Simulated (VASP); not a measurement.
A run of VASP 6.6.1 is set up as follows.

Contents of INCAR:

```
ALGO = Fast
EDIFF = 1E-6
EDIFFG = -0.01
ENCUT = 600
GGA = PE
IBRION = 2
ISIF = 3
ISMEAR = 0
LASPH = T
LCHARG = F
LREAL = F
LWAVE = F
NELM = 100
NSW = 100
PREC = Accurate
SIGMA = 0.1
```

File KPOINTS:

```
k-points
0
Gamma
  12 12 16
```

Contents of POSCAR:

```
Al2Cu
1.0
    4.5554876834      0.0000000000      0.0000000000
   -2.2777438417      3.9451680605      0.0000000000
    0.0000000000      0.0000000000      2.6048763603
Al Cu
2 1
Direct
    0.3333333333      0.6666666667      0.5000000000
    0.6666666667      0.3333333333      0.5000000000
    0.0000000000      0.0000000000      0.0000000000
```

Potentials or basis: VASP PAW PBE potentials, release 64 (Al, Cu).

Launch:

```sh
$ cat potpaw_PBE.64/Al/POTCAR potpaw_PBE.64/Cu/POTCAR > POTCAR
$ mpirun -np 1 vasp_std > vasp.out
```

Task: Predict the relaxed volume.

Result: 15.72 Å³/atom.

Task: What does it give for the space group after relaxing (to 0.1 Å)?

Result: P6/mmm (No. 191).

Task: Predict the band gap on the k mesh.

Result: Zero (an odd number of electrons rules out a gap without spin polarisation).

Final structure:
```xyz
3
Lattice="4.5153 0.0000 0.0000 -2.2577 3.9104 0.0000 0.0000 0.0000 2.6701" Properties=species:S:1:pos:R:3 pbc="T T T"
Al    0.0000    2.6069    1.3351
Al    2.2577    1.3035    1.3351
Cu    0.0000    0.0000    0.0000
```

The PBE cell relaxation behind this (3 atoms in its input) took 5.3 min of wall time on one MPI rank of Intel Xeon Platinum 8259CL (Skylake/Cascade Lake). The host was shared, so the time is rough.
